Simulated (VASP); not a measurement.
# VN2 (P1) in VASP: single point with PBE

Aim: the single point of VN2 with PBE.

Everything below comes from runs of VASP 6.6.1. Logs are shortened: lines on timing, memory, paths and dates and some standing lists are left out, and cuts for length are marked.

### 1 The cell of the first run

The typed cell holds 6 atoms: a = 3.974 Å, b = 3.956 Å, c = 3.960 Å, α = 113.92°, β = 112.89°, γ = 102.81°.

### 2 Single point, PBE (atoms moved at random and the cell strained at random)

Contents of INCAR:

```
PREC = Accurate
ENCUT = 520
EDIFF = 1E-6
ISMEAR = 0
SIGMA = 0.1
LREAL = False
LASPH = True
NELM = 80
ALGO = Fast
ISIF = 2
LWAVE = False
LCHARG = False
GGA = PE
NBANDS = 32
```

Contents of KPOINTS:

```
Automatic mesh
0
Gamma
  10 10 10
```

Contents of POSCAR:

```
VN2
1.0
   -2.1920233894      2.1991763020      2.4806609728
    2.1557280436     -2.2182887917      2.4658272371
    2.1603039889      2.1865693912     -2.4971605363
V N
2 4
Direct
    0.2165747823      0.2259589149     -0.0436031230
    0.7353071408      0.7427617919     -0.0219732830
    0.1090856213      0.6117064723      0.7149910223
    0.6278490866      0.8840616273      0.4931152238
    0.8668584183      0.3589550303      0.2489834125
    0.3663228169      0.1069604857      0.4991519374
```

Potentials or basis: VASP PAW PBE potentials, release 64 (V_sv, N).

Command:

```bash
$ cat potpaw_PBE.64/V_sv/POTCAR potpaw_PBE.64/N/POTCAR > POTCAR
$ mpirun -np 1 vasp_std > vasp.out
```

OUTCAR:

```text
PREC = Accurate
   ENCUT = 520
   EDIFF = 1E-6
   ISMEAR = 0
   LREAL = False
   LASPH = True
   NELM = 80
   ISIF = 2
   GGA = PE

 ion  position               nearest neighbor table
   1  0.217  0.226  0.956-   4 1.98   6 2.03   3 2.08   3 2.14   5 2.15   5 2.21   4 2.21   6 2.27
                             2 2.44   2 2.51
   2  0.735  0.743  0.978-   5 2.06   6 2.10   4 2.12   4 2.13   3 2.13   6 2.14   3 2.16   5 2.23
                             1 2.44   1 2.51
   3  0.109  0.612  0.715-   5 1.42   1 2.08   2 2.13   1 2.14   2 2.16
   4  0.628  0.884  0.493-   6 1.51   1 1.98   2 2.12   2 2.13   1 2.21
   5  0.867  0.359  0.249-   3 1.42   2 2.06   1 2.15   1 2.21   2 2.23
   6  0.366  0.107  0.499-   4 1.51   1 2.03   2 2.10   2 2.14   1 2.27

  LATTYP: Found a triclinic cell.
 ALAT       =     3.8998061732
 B/A-ratio  =     1.5663891863
 C/A-ratio  =     1.0191006827
 COS(alpha) =     0.0026897745
 COS(beta)  =     0.3991678498
 COS(gamma) =     0.7732182399

  Lattice vectors:

 A1 = (   2.1240086431,   2.1674569015,   2.4493276736)
 A2 = (   4.2843126320,   4.3540262927,  -0.0478328627)
 A3 = (  -2.1920233894,   2.1991763020,   2.4806609728)

Analysis of symmetry for initial positions (statically):
=====================================================================
 Subroutine PRICEL returns:
 Original cell was already a primitive cell.

 Routine SETGRP: Setting up the symmetry group for a
 triclinic supercell.

 Subroutine GETGRP returns: Found  1 space group operations
 (whereof  1 operations were pure point group operations)
 out of a pool of  2 trial point group operations.

The static configuration has the point symmetry C_1 .

Analysis of symmetry for dynamics (positions and initial velocities):
=====================================================================
 Subroutine PRICEL returns:
 Original cell was already a primitive cell.

 Routine SETGRP: Setting up the symmetry group for a
 triclinic supercell.

 Subroutine GETGRP returns: Found  1 space group operations
 (whereof  1 operations were pure point group operations)
 out of a pool of  2 trial point group operations.

The dynamic configuration has the point symmetry C_1 .

 Subroutine INISYM returns: Found  1 space group operations
 (whereof  1 operations are pure point group operations),
 and found     1 'primitive' translations

----------------------------------------------------------------------------------------

                                     Primitive cell

  volume of cell :      46.8104

  direct lattice vectors                    reciprocal lattice vectors
    -2.192023389  2.199176302  2.480660973     0.003155727  0.228798190  0.203070825
     2.155728044 -2.218288792  2.465827237     0.233192475  0.002453568  0.203884181
     2.160303989  2.186569391 -2.497160536     0.233401352  0.229709227  0.002600168

  length of vectors
     3.974295134  3.955789747  3.960279002     0.305935174  0.309763634  0.327489360

  position of ions in fractional coordinates (direct lattice)
     0.216574782  0.225958915  0.956396877
     0.735307141  0.742761792  0.978026717
     0.109085621  0.611706472  0.714991022
     0.627849087  0.884061627  0.493115224
     0.866858418  0.358955030  0.248983413
     0.366322817  0.106960486  0.499151937

  ion indices of the primitive-cell ions
   primitive index   ion index
                 1           1
                 2           2
                 3           3
                 4           4
                 5           5
                 6           6

----------------------------------------------------------------------------------------

 KPOINTS: Automatic mesh

Automatic generation of k-mesh.
 Grid dimensions read from file:
 generate k-points for:   10   10   10

 Generating k-lattice:

  Cartesian coordinates                     Fractional coordinates (reciprocal lattice)
     0.000315573  0.022879819  0.020307082     0.100000000 -0.000000000  0.000000000
     0.023319247  0.000245357  0.020388418     0.000000000  0.100000000  0.000000000
     0.023340135  0.022970923  0.000260017     0.000000000  0.000000000  0.100000000

  Length of vectors
     0.030593517  0.030976363  0.032748936

  Shift w.r.t. Gamma in fractional coordinates (k-lattice)
     0.000000000  0.000000000  0.000000000

 Subroutine IBZKPT returns following result:
 ===========================================

 Found    504 irreducible k-points:

 Following reciprocal coordinates:
            Coordinates               Weight
  0.000000  0.000000  0.000000      1.000000
  0.100000 -0.000000 -0.000000      2.000000
  0.200000 -0.000000 -0.000000      2.000000
  0.300000  0.000000 -0.000000      2.000000
  0.400000 -0.000000  0.000000      2.000000
  0.500000  0.000000 -0.000000      1.000000
[... 16 lines left out ...]
 -0.400000  0.200000  0.000000      2.000000
 -0.300000  0.200000  0.000000      2.000000
 [... further k-points ...]
   k-points           NKPTS =    504   k-points in BZ     NKDIM =    504   number of bands    NBANDS=     32
   number of dos      NEDOS =    301   number of ions     NIONS =      6
   total plane-waves  NPLWV =  27000
   dimension x,y,z NGX =    30 NGY =   30 NGZ =   30
   dimension x,y,z NGXF=    60 NGYF=   60 NGZF=   60
   ions per type =               2   4
   NGX,Y,Z   is equivalent  to a cutoff of  12.55, 12.61, 12.59 a.u.
   NGXF,Y,Z  is equivalent  to a cutoff of  25.10, 25.22, 25.19 a.u.
 SYSTEM =  unknown system
   PREC   = accura    normal or accurate (medium, high low for compatibility)
   ISTART =      0    job   : 0-new  1-cont  2-samecut
   ICHARG =      2    charge: 1-file 2-atom 10-const
   ISPIN  =      1    spin polarized calculation?
   LNONCOLLINEAR =      F non collinear calculations
   LSORBIT =      F    spin-orbit coupling
   LASPH  =      T    aspherical Exc in radial PAW
   ENCUT  =  520.0 eV  38.22 Ry    6.18 a.u.   7.39  7.36  7.36*2*pi/ulx,y,z
   NELM   =     80;   NELMIN=  2; NELMDL= -5     # of ELM steps
   EDIFF  = 0.1E-05   stopping-criterion for ELM
   LREAL  =      F    real-space projection
   EDIFFG = 0.1E-04   stopping-criterion for IOM
   NSW    =      0    number of steps for IOM
   IBRION =     -1    ionic relax: 0-MD 1-quasi-New 2-CG
   NFREE  =      0    steps in history (QN), initial steepest desc. (CG)
   ISIF   =      2    stress and relaxation
   ISYM   =      2    0-nonsym 1-usesym 2-fastsym
   POTIM  = 0.5000    time-step for ionic-motion
   TEBEG  =    0.0;   TEEND  =   0.0 temperature during run
   PSTRESS=    0.0 pullay stress
   NELECT =      46.0000    total number of electrons
   NUPDOWN=      -1.0000    fix difference up-down
   EMIN   =  10.00;   EMAX   =-10.00  energy-range for DOS
   EFERMI =   0.00;   METHOD = LEGACY
   ISMEAR =     0;   SIGMA  =   0.10  broadening in eV -4-tet -1-fermi 0-gaus
   EFERMI_NEDOS =   21; number of points for ismear=-14 and -15
   IALGO  =     68    algorithm
   IMIX   =      4    mixing-type and parameters
     AMIX     =   0.40;   BMIX     =  1.00
     AMIX_MAG =   1.60;   BMIX_MAG =  1.00
  volume/ion in A,a.u.               =       7.80        52.65
  Fermi-wavevector in a.u.,A,eV,Ry     =   1.627596  3.075711 36.042774  2.649069
  Thomas-Fermi vector in A             =   2.720365
   LORBIT       =      0    0 simple, 1 ext, 2 COOP (PROOUT), +10 PAW based schemes
   GGA     = PE    functional components
   LHFCALC =     F    Hartree Fock is set to
   AEXX    =    0.0000 exact exchange contribution
   IVDW    =     0    specifies the selected vdW correction
   LEPSILON=     F    determine dielectric tensor
   LRPA    =     F    only Hartree local field effects (RPA)
 non-spin polarized calculation
 RMM-DIIS sequential band-by-band and
 Gauss-broadening in eV      SIGMA  =   0.10
  energy-cutoff  :      520.00
  volume of cell :       46.81
 maximum number of plane-waves:      1276
 NGX is ok and might be reduce to    30
   NGX = 15   NGY = 15   NGZ = 15

 number of electron      46.0000001 magnetization

 Free energy of the ion-electron system (eV)
  ---------------------------------------------------
  ext. energy  EPLUGINS =         0.00000000
  ---------------------------------------------------
  free energy    TOTEN  =       -52.92610217 eV

  energy without entropy =      -52.91531992  energy(sigma->0) =      -52.92071104

 E-fermi :  11.0601     XC(G=0): -13.5813

 val. band max:       11.0592499294   @ k =   0.3000   0.2000   0.2000
 cond. band min:      11.0610096299   @ k =  -0.0000   0.5000   0.4000
 fundamental gap:      0.0017597005
 Fermi energy:        11.0600833063

 k-point     1 :       0.0000    0.0000    0.0000
  band No.  band energies     occupation
      1     -54.4871      2.00000
      2     -54.3176      2.00000
      3     -28.5929      2.00000
      4     -28.3756      2.00000
      5     -28.3495      2.00000
      6     -28.3166      2.00000
[... 24 lines left out ...]
     31      13.5329      0.00000
     32      17.9983      0.00000

 k-point     2 :       0.1000   -0.0000   -0.0000
  band No.  band energies     occupation
      1     -54.4830      2.00000
      2     -54.3216      2.00000
      3     -28.5729      2.00000
      4     -28.3771      2.00000
      5     -28.3508      2.00000
      6     -28.3169      2.00000
[... 24 lines left out ...]
     31      13.6436      0.00000
     32      17.9308      0.00000

 k-point     3 :       0.2000   -0.0000   -0.0000
  band No.  band energies     occupation
      1     -54.4712      2.00000
      2     -54.3332      2.00000
      3     -28.5148      2.00000
      4     -28.3807      2.00000
      5     -28.3541      2.00000
      6     -28.3175      2.00000
[... 24 lines left out ...]
     31      13.8936      0.00000
     32      17.6813      0.00000

 k-point     4 :       0.3000    0.0000   -0.0000
  band No.  band energies     occupation
      1     -54.4530      2.00000
      2     -54.3511      2.00000
      3     -28.4276      2.00000
      4     -28.3829      2.00000
      5     -28.3564      2.00000
      6     -28.3179      2.00000
[... 654 lines left out ...]
     31      14.0789      0.00000
     32      14.8041      0.00000

 k-point    23 :      -0.4000    0.2000    0.0000
  band No.  band energies     occupation
      1     -54.4647      2.00000
      2     -54.3388      2.00000
      3     -28.5301      2.00000
      4     -28.4187      2.00000
      5     -28.3781      2.00000
      6     -28.3342      2.00000
[... 24 lines left out ...]
     31      14.1818      0.00000
     32      14.9319      0.00000

 k-point    24 :      -0.3000    0.2000    0.0000
  band No.  band energies     occupation
      1     -54.4774      2.00000
      2     -54.3263      2.00000
      3     -28.5864      2.00000
      4     -28.4074      2.00000
      5     -28.3735      2.00000
      6     -28.3331      2.00000
[... 24 lines left out ...]
     31      14.1069      0.00000
     32      15.0364      0.00000

 [... further k-points ...]
[... 5 lines left out ...]
  --------------------------------------------------------------------------------------
  -------------------------------------------------------------------------------------
  Total       -1.6840127     -2.5376277      0.9595756      1.2278143      0.0791935      0.8101248
  in kB      -57.6386206    -86.8552557     32.8433478     42.0243382      2.7105527     27.7281008
  external PRESSURE =     -37.2168429 kB  Pullay stress =       0.0000000 kB

 VOLUME and BASIS-vectors are now :
 -----------------------------------------------------------------------------
  energy-cutoff  :      520.00
  volume of cell :       46.81
      direct lattice vectors                 reciprocal lattice vectors
    -2.192023389  2.199176302  2.480660973     0.003155727  0.228798190  0.203070825
     2.155728044 -2.218288792  2.465827237     0.233192475  0.002453568  0.203884181
     2.160303989  2.186569391 -2.497160536     0.233401352  0.229709227  0.002600168

 POSITION                                       TOTAL-FORCE (eV/Angst)
 -----------------------------------------------------------------------------------
      2.07848      2.06627     -1.29385         1.506173      2.041911      0.340567
      2.10222      2.10793      1.21328        -0.446026      0.792771     -0.139421
      2.62415      0.44633     -0.00648        -0.736728     -0.764787     -0.573591
      1.59482      0.49788      2.50604         0.719813     -2.357527     -1.596848
     -0.58848      1.65453      2.41375         0.845253      0.004331      0.709183
      0.50591      1.65977     -0.07399        -1.888485      0.283302      1.260109
 -----------------------------------------------------------------------------------
    total drift:                                0.000033     -0.000087     -0.000133

  FREE ENERGIE OF THE ION-ELECTRON SYSTEM (eV)
  ---------------------------------------------------
  free  energy   TOTEN  =       -52.9261021662 eV

  energy  without entropy=      -52.9153199179  energy(sigma->0) =      -52.92071104
```

Run time: 18 min. Hardware: 1 thread of Oxide Virtual Turin-like, shared host; peak memory 0.59 GiB.

Results:

```yaml
Free_energy: -52.9261 eV
Pressure: -3.7 GPa
Largest_force: 2.937 eV/Å
Band_gap_on_the_k_mesh: zero (bands 23 and 24 overlap by 0.44 eV)
```

Forces in eV/Å, atoms in the order of the input:
```
V    1.506  2.042  0.341
V   -0.446  0.793 -0.139
N   -0.737 -0.765 -0.574
N    0.720 -2.358 -1.597
N    0.845  0.004  0.709
N   -1.888  0.283  1.260
```

Caveat: the cell differs from its parent crystal (atoms moved at random and the cell strained at random); the stress differs along the axes, from -9 to 3 GPa; the run has no spin polarisation; forces of over 1 eV/Å act on the atoms, so gaps and moduli don't describe the material at rest.
